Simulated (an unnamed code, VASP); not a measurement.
Two plane-wave programs on HfBr2F2

The input INCAR:

```
SYSTEM = HfBr2F2
PREC = Accurate ; ENCUT = 600
EDIFF = 1E-7 ; ISMEAR = 0
SIGMA = 0.1 ; LREAL = .FALSE.
LASPH = .TRUE. ; NELM = 60
ALGO = Normal ; ISIF = 3
LWAVE = .FALSE. ; LCHARG = .FALSE.
GGA = PE ; IBRION = 2
NSW = 90 ; EDIFFG = -0.04
```

File KPOINTS:

```
regular mesh
0
G
  2 2 4
  0 0 0
```

The input POSCAR:

```
HfBr2F2
1.0
    7.7531118500      0.0000000000      0.0000000000
    0.0000000000      7.7531118500      0.0000000000
    0.0000000000      0.0000000000      4.0826526400
Hf Br F
2 4 4
Direct
    0.0000000000      0.0000000000      0.0000000000
    0.5000000000      0.5000000000      0.0000000000
    0.3338220100      0.8338220100      0.5000000000
    0.8338220100      0.6661779900      0.5000000000
    0.1661779900      0.3338220100      0.5000000000
    0.6661779900      0.1661779900      0.5000000000
    0.3660680100      0.1339319900      0.0000000000
    0.8660680100      0.3660680100      0.0000000000
    0.1339319900      0.6339319900      0.0000000000
    0.6339319900      0.8660680100      0.0000000000
```

Input for the unnamed code:

```yaml
crystal:
  lattice:
    - [7.75311185, 0.0, 0.0]
    - [0.0, 7.75311185, 0.0]
    - [0.0, 0.0, 4.08265264]
  atoms:
    - { symbol: Hf, position: [0.0, 0.0, 0.0] }
    - { symbol: Hf, position: [0.5, 0.5, 0.0] }
    - { symbol: Br, position: [0.33382201, 0.83382201, 0.5] }
    - { symbol: Br, position: [0.83382201, 0.66617799, 0.5] }
    - { symbol: Br, position: [0.16617799, 0.33382201, 0.5] }
    - { symbol: Br, position: [0.66617799, 0.16617799, 0.5] }
    - { symbol: F, position: [0.36606801, 0.13393199, 0.0] }
    - { symbol: F, position: [0.86606801, 0.36606801, 0.0] }
    - { symbol: F, position: [0.13393199, 0.63393199, 0.0] }
    - { symbol: F, position: [0.63393199, 0.86606801, 0.0] }
basis:
  ecutwfc: 420
kpoints:
  mp_grid: { grid: [2, 2, 4] }
hamiltonian:
  xc: pbe
scf:
  occupations: { method: gaussian, width: 0.1 }
  lower_state_search: "off"
output:
  forces: true
  stress: true
  eigenvalues: true
relax:
  adjacent_minimum: "off"
  f_tol: 0.04
  max_steps: 70
  cell: { stress_tol: 0.4 }
```

Change from the starting cell: species swapped into the Yb2CdPd2 type (P4/mbm, No. 127).

Alike in both runs: task relaxation of cell and atoms; functional PBE; k mesh 2 × 2 × 4; occupations gaussian, width 0.1 eV; no spin polarisation.

|  | VASP | unnamed code |
| --- | --- | --- |
| version | VASP 6.6.1 | unnamed code |
| potentials or method | VASP PAW PBE potentials, release 64 (Hf_pv, Br, F), cutoff 600 eV | scalar-relativistic, plane waves, PAW |
| valence electrons in the cell | 76 | 108 |

The unnamed code gave:

| Item | Value |
| --- | --- |
| gap on the k mesh at the Fermi level, each at its own relaxed structure (eV) | none |
| relaxed volume (Å³/atom) | 17.90 |
| relaxed cell length with the largest relative difference (Å) | 5.097 |

Task: Which values does VASP return?

Result: gap on the k mesh at the Fermi level, each at its own relaxed structure (eV): none; relaxed volume (Å³/atom): 17.58; relaxed cell length with the largest relative difference (Å): 5.050.

A gap of «none» marks a metal or a gap that the smearing closes. VASP's potentials hold 76 valence electrons a cell and the unnamed code's 108, so a difference there can come from the potentials and not from the codes.

The k mesh is coarse, so the values compare programs but aren't converged. Neither program's run includes spin-orbit coupling. Noted on VASP's run: the volume moved by over 15 %.

Cost of the runs:

- unnamed code: 165 s of wall time on 1 thread of an Intel Xeon Platinum 8488C (Sapphire Rapids), started by `dft run input.yaml --threads 1 --pin off --max-ram 2560MiB --backend cpu --events-out ev --progress --plain --runs-dir out`.

Each time is that of a single run on a shared host, so it is rough. The unnamed code's time covers its whole relaxation, of 16 steps. The unnamed code was a development build. These times show the scale of the cost.
